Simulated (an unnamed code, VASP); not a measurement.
# One calculation of TePb, two programs

Contents of INCAR:

```
SYSTEM = TePb
  ALGO = Normal
  EDIFF = 1E-6
  ENCUT = 500
  GGA = PE
  GGA_COMPAT = .False.
  ISIF = 2
  ISMEAR = 0
  IVDW = 12
  LASPH = .True.
  LCHARG = .False.
  LREAL = .False.
  LWAVE = .False.
  NBANDS = 17
  NELM = 120
  PREC = Accurate
  SIGMA = 0.02
```

Contents of KPOINTS:

```
k-points
0
Gamma
  8 8 8
  0 0 0
```

File POSCAR:

```
TePb
1.0
    0.0000000000      3.2668571352      3.2668571352
    3.2668571352      0.0000000000      3.2668571352
    3.2668571352      3.2668571352      0.0000000000
Te Pb
1 1
Direct
    0.5000000000      0.5000000000      0.5000000000
    0.0000000000      0.0000000000      0.0000000000
```

Input for the unnamed code:

```yaml
crystal:
  lattice:
    - [0.0, 3.2668571352, 3.2668571352]
    - [3.2668571352, 0.0, 3.2668571352]
    - [3.2668571352, 3.2668571352, 0.0]
  atoms:
    - { symbol: Te, position: [0.5, 0.5, 0.5] }
    - { symbol: Pb, position: [0.0, 0.0, 0.0] }
basis:
  ecutwfc: 420
kpoints:
  mp_grid: { grid: [8, 8, 8] }
hamiltonian:
  xc: pbe
  dispersion: d3bj
  pseudopotentials: { kind: paw }
scf:
  occupations: { method: gaussian, width: 0.02 }
output:
  forces: true
  stress: true
  eigenvalues: true
```

Alike in both runs: task single point; functional PBE; dispersion D3(BJ); k mesh 8 × 8 × 8; occupations gaussian, width 0.02 eV; no spin polarisation.

```csv
,VASP,unnamed code
version,VASP 6.6.1,unnamed code
potentials or method,"VASP PAW PBE potentials, release 64 (Te, Pb_d)","scalar-relativistic, plane waves, PAW"
plane-wave cutoff (eV),500,420
valence electrons in the cell,20,30
```

|  | VASP | unnamed code | unnamed code less VASP |
| --- | --- | --- | --- |
| gap on the k mesh at the Fermi level (eV) | 0.80 | 0.80 | -0.004 |
| least direct gap on the mesh (eV) | 0.80 | 0.80 | -0.004 |
| pressure (GPa) | -1.2 | -1.1 | +0.05 |

VASP's potentials hold 20 valence electrons a cell and the unnamed code's 30, so a difference there can come from the potentials and not from the codes.

Neither program's run includes spin-orbit coupling.

Run times:

|  | unnamed code | VASP |
| --- | --- | --- |
| wall time | 0.86 s | not given |
| run on | 4 threads | 1 core |
| processor | Arm Neoverse V1 | Intel Xeon Platinum 8259CL (Skylake/Cascade Lake) |
| launch command | `dft run input.yaml --threads 4 --pin off --max-ram 10240MiB --backend cpu --events-out ev --progress --plain --runs-dir out` | `mpirun -np 1 vasp_std > vasp.out` |

Each run was timed once on a host shared with other jobs, which can slow it. A run may also have computed things that aren't shown. The unnamed code was a development build.
